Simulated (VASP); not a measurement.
Be: single point with LDA

The system is Be.

```xyz
2
Lattice="0.0000 2.4129 2.4129 2.4129 0.0000 2.4129 2.4129 2.4129 0.0000" Properties=species:S:1:pos:R:3 pbc="T T T"
Be    0.0000    0.0000    0.0000
Be    1.2065    1.2065    1.2065
```

This isn't the form of Be at room conditions, which is hcp.

* Program: VASP 6.6.1
* Task: single point
* Functional: LDA
* Potentials or basis: VASP PAW LDA potentials, release 64 (Be)
* Cutoff: 600 eV
* k mesh: 17 × 17 × 17
* Occupations: gaussian, width 0.05 eV
* Spin: no spin polarisation
* Dipole correction: no
* Further INCAR settings: ALGO = Normal; EDIFF = 1e-06; NBANDS = 9

```json
{"Pressure": "0.2 GPa", "Band gap on the k mesh": "zero (bands 2 and 3 overlap by 6.33 eV)"}
```

Levels at points of the mesh, in eV from the Fermi level:
```csv
k point,band 1,band 2,band 3,band 4,band 5
"(0.00, 0.00, 0.00)",-7.36,4.84,4.84,4.84,7.45
```

It took 26 s on 1 thread of Intel Xeon 8481C (shared host), peak memory 0.16 GiB.
